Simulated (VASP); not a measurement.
# MgTe (F-43m) in VASP: settings compared

MgTe is run at these levels: PBE, LDA; tasks: single point.

All numbers are computed with VASP 6.6.1; they aren't measurements. Logs are shortened: lines on timing, memory, paths and dates and some standing lists are left out, and cuts for length are marked.

## Step 1: The cell of the first run

It takes space group F-43m (No. 216, cubic). The conventional cell has a = 6.464 Å, b = 6.464 Å, c = 6.464 Å, α = 90.00°, β = 90.00°, γ = 90.00°. Te (site symmetry -43m) has 4 Mg at 2.80 Å within 3.7 Å. Within 3.7 Å of Mg (site symmetry -43m) lie 4 Te at 2.80 Å.

## Step 2: Single point, PBE

Input file INCAR:

```
SYSTEM = MgTe
ALGO = Normal
EDIFF = 1E-6
ENCUT = 600
GGA = PE
GGA_COMPAT = .False.
ISIF = 2
ISMEAR = 0
LASPH = .True.
LCHARG = .False.
LREAL = .False.
LWAVE = .False.
NBANDS = 11
NELM = 120
PREC = Accurate
SIGMA = 0.01
```

Input file KPOINTS:

```
k-points
0
Gamma
  4 4 4
  0 0 0
```

Input file POSCAR:

```
MgTe
1.0
    0.0000000000      3.2319988239      3.2319988239
    3.2319988239      0.0000000000      3.2319988239
    3.2319988239      3.2319988239      0.0000000000
Te Mg
1 1
Direct
    0.2500000000      0.2500000000      0.2500000000
    0.0000000000      0.0000000000      0.0000000000
```

Potentials or basis: VASP PAW PBE potentials, release 64 (Te, Mg).

Run with:

```
> cat potpaw_PBE.64/Te/POTCAR potpaw_PBE.64/Mg/POTCAR > POTCAR
> mpirun -np 1 vasp_std > vasp.out
```

OUTCAR:

```text
SYSTEM = MgTe
   EDIFF = 1E-6
   ENCUT = 600
   GGA = PE
   ISIF = 2
   ISMEAR = 0
   LASPH = .True.
   LREAL = .False.
   NELM = 120
   PREC = Accurate

 ion  position               nearest neighbor table
   1  0.250  0.250  0.250-   2 2.80   2 2.80   2 2.80   2 2.80
   2  0.000  0.000  0.000-   1 2.80   1 2.80   1 2.80   1 2.80

  LATTYP: Found a face centered cubic cell.
 ALAT       =     6.4639976478

  Lattice vectors:

 A1 = (   0.0000000000,   3.2319988239,   3.2319988239)
 A2 = (   3.2319988239,   0.0000000000,   3.2319988239)
 A3 = (   3.2319988239,   3.2319988239,   0.0000000000)

Analysis of symmetry for initial positions (statically):
=====================================================================
 Subroutine PRICEL returns:
 Original cell was already a primitive cell.

 Routine SETGRP: Setting up the symmetry group for a
 face centered cubic supercell.

 Subroutine GETGRP returns: Found 24 space group operations
 (whereof 24 operations were pure point group operations)
 out of a pool of 48 trial point group operations.

The static configuration has the point symmetry T_d .

Analysis of symmetry for dynamics (positions and initial velocities):
=====================================================================
 Subroutine PRICEL returns:
 Original cell was already a primitive cell.

 Routine SETGRP: Setting up the symmetry group for a
 face centered cubic supercell.

 Subroutine GETGRP returns: Found 24 space group operations
 (whereof 24 operations were pure point group operations)
 out of a pool of 48 trial point group operations.

The dynamic configuration has the point symmetry T_d .

 Subroutine INISYM returns: Found 24 space group operations
 (whereof 24 operations are pure point group operations),
 and found     1 'primitive' translations

----------------------------------------------------------------------------------------

                                     Primitive cell

  volume of cell :      67.5217

  direct lattice vectors                    reciprocal lattice vectors
     0.000000000  3.231998824  3.231998824    -0.154703027  0.154703027  0.154703027
     3.231998824  0.000000000  3.231998824     0.154703027 -0.154703027  0.154703027
     3.231998824  3.231998824  0.000000000     0.154703027  0.154703027 -0.154703027

  length of vectors
     4.570736570  4.570736570  4.570736570     0.267953502  0.267953502  0.267953502

  position of ions in fractional coordinates (direct lattice)
     0.250000000  0.250000000  0.250000000
     0.000000000  0.000000000  0.000000000

  ion indices of the primitive-cell ions
   primitive index   ion index
                 1           1
                 2           2

----------------------------------------------------------------------------------------

 KPOINTS: k-points

Automatic generation of k-mesh.
 Grid dimensions read from file:
 generate k-points for:    4    4    4

 Generating k-lattice:

  Cartesian coordinates                     Fractional coordinates (reciprocal lattice)
    -0.038675757  0.038675757  0.038675757     0.250000000  0.000000000  0.000000000
     0.038675757 -0.038675757  0.038675757     0.000000000  0.250000000  0.000000000
     0.038675757  0.038675757 -0.038675757     0.000000000  0.000000000  0.250000000

  Length of vectors
     0.066988376  0.066988376  0.066988376

  Shift w.r.t. Gamma in fractional coordinates (k-lattice)
     0.000000000  0.000000000  0.000000000

 Subroutine IBZKPT returns following result:
 ===========================================

 Found      8 irreducible k-points:

 Following reciprocal coordinates:
            Coordinates               Weight
  0.000000  0.000000  0.000000      1.000000
  0.250000  0.000000  0.000000      8.000000
  0.500000  0.000000  0.000000      4.000000
  0.250000  0.250000  0.000000      6.000000
  0.500000  0.250000  0.000000     24.000000
 -0.250000  0.250000  0.000000     12.000000
  0.500000  0.500000  0.000000      3.000000
 -0.250000  0.500000  0.250000      6.000000
   k-points           NKPTS =      8   k-points in BZ     NKDIM =      8   number of bands    NBANDS=     11
   number of dos      NEDOS =    301   number of ions     NIONS =      2
   total plane-waves  NPLWV =  64000
   dimension x,y,z NGX =    40 NGY =   40 NGZ =   40
   dimension x,y,z NGXF=    80 NGYF=   80 NGZF=   80
   ions per type =               1   1
   NGX,Y,Z   is equivalent  to a cutoff of  14.55, 14.55, 14.55 a.u.
   NGXF,Y,Z  is equivalent  to a cutoff of  29.10, 29.10, 29.10 a.u.
 SYSTEM =  MgTe
   PREC   = accura    normal or accurate (medium, high low for compatibility)
   ISTART =      0    job   : 0-new  1-cont  2-samecut
   ICHARG =      2    charge: 1-file 2-atom 10-const
   ISPIN  =      1    spin polarized calculation?
   LNONCOLLINEAR =      F non collinear calculations
   LSORBIT =      F    spin-orbit coupling
   LASPH  =      T    aspherical Exc in radial PAW
   ENCUT  =  600.0 eV  44.10 Ry    6.64 a.u.   9.13  9.13  9.13*2*pi/ulx,y,z
   NELM   =    120;   NELMIN=  2; NELMDL= -5     # of ELM steps
   EDIFF  = 0.1E-05   stopping-criterion for ELM
   LREAL  =      F    real-space projection
   EDIFFG = 0.1E-04   stopping-criterion for IOM
   NSW    =      0    number of steps for IOM
   IBRION =     -1    ionic relax: 0-MD 1-quasi-New 2-CG
   NFREE  =      0    steps in history (QN), initial steepest desc. (CG)
   ISIF   =      2    stress and relaxation
   ISYM   =      2    0-nonsym 1-usesym 2-fastsym
   POTIM  = 0.5000    time-step for ionic-motion
   TEBEG  =    0.0;   TEEND  =   0.0 temperature during run
   PSTRESS=    0.0 pullay stress
   NELECT =       8.0000    total number of electrons
   NUPDOWN=      -1.0000    fix difference up-down
   EMIN   =  10.00;   EMAX   =-10.00  energy-range for DOS
   EFERMI =   0.00;   METHOD = LEGACY
   ISMEAR =     0;   SIGMA  =   0.01  broadening in eV -4-tet -1-fermi 0-gaus
   EFERMI_NEDOS =   21; number of points for ismear=-14 and -15
   IALGO  =     38    algorithm
   IMIX   =      4    mixing-type and parameters
     AMIX     =   0.40;   BMIX     =  1.00
     AMIX_MAG =   1.60;   BMIX_MAG =  1.00
  volume/ion in A,a.u.               =      33.76       227.83
  Fermi-wavevector in a.u.,A,eV,Ry     =   0.804063  1.519460  8.796411  0.646518
  Thomas-Fermi vector in A             =   1.912049
   LORBIT       =      0    0 simple, 1 ext, 2 COOP (PROOUT), +10 PAW based schemes
   GGA     = PE    functional components
   LHFCALC =     F    Hartree Fock is set to
   AEXX    =    0.0000 exact exchange contribution
   IVDW    =     0    specifies the selected vdW correction
   LEPSILON=     F    determine dielectric tensor
   LRPA    =     F    only Hartree local field effects (RPA)
 non-spin polarized calculation
 Gauss-broadening in eV      SIGMA  =   0.01
  energy-cutoff  :      600.00
  volume of cell :       67.52
 maximum number of plane-waves:      2272
 NGX is ok and might be reduce to    40
   NGX = 19   NGY = 19   NGZ = 19

 number of electron       8.0000000 magnetization

 Free energy of the ion-electron system (eV)
  ---------------------------------------------------
  ext. energy  EPLUGINS =         0.00000000
  ---------------------------------------------------
  free energy    TOTEN  =        -6.37223991 eV

  energy without entropy =       -6.37223991  energy(sigma->0) =       -6.37223991

 E-fermi :   1.9865     XC(G=0):  -7.8332

 val. band max:        1.8877638121   @ k =   0.0000   0.0000   0.0000
 cond. band min:       4.2937796907   @ k =   0.0000   0.0000   0.0000
 fundamental gap:      2.4060158786
 Fermi energy:         1.9864889822

 k-point     1 :       0.0000    0.0000    0.0000
  band No.  band energies     occupation
      1      -8.2864      2.00000
      2       1.8878      2.00000
      3       1.8878      2.00000
      4       1.8878      2.00000
      5       4.2938      0.00000
      6       7.3252      0.00000
      7       7.3252      0.00000
      8       7.3252      0.00000
      9      10.4521      0.00000
     10      10.4521      0.00000
     11      10.5878      0.00000

 k-point     2 :       0.2500    0.0000    0.0000
  band No.  band energies     occupation
      1      -8.0174      2.00000
      2      -0.0890      2.00000
      3       1.6608      2.00000
      4       1.6608      2.00000
      5       5.3218      0.00000
      6       7.6567      0.00000
      7       7.6567      0.00000
      8       7.9698      0.00000
      9       9.9101      0.00000
     10       9.9101      0.00000
     11      10.7379      0.00000

 k-point     3 :       0.5000    0.0000    0.0000
  band No.  band energies     occupation
      1      -7.6979      2.00000
      2      -1.3293      2.00000
      3       1.4690      2.00000
      4       1.4690      2.00000
      5       5.0871      0.00000
      6       7.3898      0.00000
      7       7.3898      0.00000
      8       9.2282      0.00000
      9      11.5930      0.00000
     10      12.5565      0.00000
     11      12.5582      0.00000

 k-point     4 :       0.2500    0.2500    0.0000
  band No.  band energies     occupation
      1      -7.9270      2.00000
      2      -0.0192      2.00000
      3       1.2120      2.00000
      4       1.2120      2.00000
      5       5.8518      0.00000
      6       6.0566      0.00000
      7       8.6624      0.00000
      8       8.9207      0.00000
      9       8.9207      0.00000
     10      11.2559      0.00000
     11      13.3033      0.00000

 k-point     5 :       0.5000    0.2500    0.0000
  band No.  band energies     occupation
      1      -7.6035      2.00000
      2      -0.9549      2.00000
      3       0.4156      2.00000
      4       1.0451      2.00000
      5       5.5715      0.00000
      6       7.1428      0.00000
      7       8.3633      0.00000
      8       8.9304      0.00000
      9      11.2246      0.00000
     10      12.3687      0.00000
     11      13.3293      0.00000

 k-point     6 :      -0.2500    0.2500    0.0000
  band No.  band energies     occupation
      1      -7.7121      2.00000
      2      -0.7062      2.00000
      3       0.3374      2.00000
      4       1.4449      2.00000
      5       6.1815      0.00000
      6       7.6018      0.00000
      7       7.9743      0.00000
      8       8.2988      0.00000
      9       9.4342      0.00000
     10      11.6230      0.00000
     11      13.0326      0.00000

 k-point     7 :       0.5000    0.5000    0.0000
  band No.  band energies     occupation
      1      -7.4971      2.00000
      2      -1.1593      2.00000
      3       0.7068      2.00000
      4       0.7068      2.00000
      5       4.7231      0.00000
      6       5.4081      0.00000
      7      11.4899      0.00000
      8      11.4899      0.00000
      9      11.7230      0.00000
     10      13.1422      0.00000
     11      13.1422      0.00000

 k-point     8 :      -0.2500    0.5000    0.2500
  band No.  band energies     occupation
      1      -7.4908      2.00000
      2      -0.8064      2.00000
      3       0.0145      2.00000
      4       0.4408      2.00000
      5       6.4547      0.00000
      6       7.4954      0.00000
      7       8.0550      0.00000
      8       8.2678      0.00000
      9      11.6772      0.00000
     10      12.9156      0.00000
     11      13.0291      0.00000

------------------------ aborting loop because EDIFF is reached ----------------------------------------

  FORCE on cell =-STRESS in cart. coord.  units (eV):
  Direction    XX          YY          ZZ          XY          YZ          ZX
  --------------------------------------------------------------------------------------
  -------------------------------------------------------------------------------------
  Total        0.3573136      0.3573136      0.3573136      0.0000000     -0.0000000     -0.0000000
  in kB        8.4784516      8.4784516      8.4784516      0.0000000     -0.0000000     -0.0000000
  external PRESSURE =       8.4784516 kB  Pullay stress =       0.0000000 kB

 VOLUME and BASIS-vectors are now :
 -----------------------------------------------------------------------------
  energy-cutoff  :      600.00
  volume of cell :       67.52
      direct lattice vectors                 reciprocal lattice vectors
     0.000000000  3.231998824  3.231998824    -0.154703027  0.154703027  0.154703027
     3.231998824  0.000000000  3.231998824     0.154703027 -0.154703027  0.154703027
     3.231998824  3.231998824  0.000000000     0.154703027  0.154703027 -0.154703027

 POSITION                                       TOTAL-FORCE (eV/Angst)
 -----------------------------------------------------------------------------------
      1.61600      1.61600      1.61600         0.000000     -0.000000     -0.000000
      0.00000      0.00000      0.00000        -0.000000      0.000000      0.000000
 -----------------------------------------------------------------------------------
    total drift:                                0.000000      0.000000      0.000000

  FREE ENERGIE OF THE ION-ELECTRON SYSTEM (eV)
  ---------------------------------------------------
  free  energy   TOTEN  =        -6.3722399057 eV

  energy  without entropy=       -6.3722399057  energy(sigma->0) =       -6.37223991
```

Run time: 5.7 s. Hardware: 1 thread of Intel Xeon 6975P-C (Granite Rapids), shared host; peak memory 0.23 GiB.

Results:

- Free energy: -6.3722 eV
- Pressure: 0.8 GPa
- Band gap on the k mesh: 2.41 eV, direct

Caveat: the k points lie up to 0.42 Å⁻¹ apart; spin-orbit coupling is left out, which moves the levels of the heavy elements.

## Step 3: Single point, PBE

Input file INCAR:

```
ALGO = Normal
EDIFF = 1E-6
ENCUT = 600
GGA = PE
GGA_COMPAT = F
ISIF = 2
ISMEAR = 0
LASPH = T
LCHARG = F
LREAL = F
LWAVE = F
NBANDS = 11
NELM = 120
PREC = Accurate
SIGMA = 0.01
```

Input file KPOINTS:

```
k-points
0
Gamma
  4 4 4
```

POSCAR is that of step 2.

Potentials or basis: VASP PAW PBE potentials, release 64 (Te, Mg).

Run with:

```
> cat potpaw_PBE.64/Te/POTCAR potpaw_PBE.64/Mg/POTCAR > POTCAR
> mpirun -np 1 vasp_std > vasp.out
```

It took 5.8 s on 1 thread of Intel Xeon 6975P-C (Granite Rapids), shared host; peak memory 0.23 GiB.

The run converged. Its results:

```yaml
Free_energy: -6.3722 eV
Pressure: 0.8 GPa
Band_gap_on_the_k_mesh: 2.41 eV, direct
```

Levels at points of the mesh, in eV from the valence-band top:
```csv
k point,band 1,band 2,band 3,band 4,band 5,band 6,band 7,band 8
"(0.00, 0.00, 0.00)",-10.17,0.00,0.00,0.00,2.41,5.44,5.44,5.44
"(0.50, 0.00, 0.00)",-9.59,-3.22,-0.42,-0.42,3.20,5.50,5.50,7.34
"(0.50, 0.50, 0.00)",-9.38,-3.05,-1.18,-1.18,2.84,3.52,9.60,9.60
```

Caveat: the k points lie up to 0.42 Å⁻¹ apart; spin-orbit coupling is left out, which moves the levels of the heavy elements. A k mesh can miss the band edges.

(Continued in part 2 of 2.)
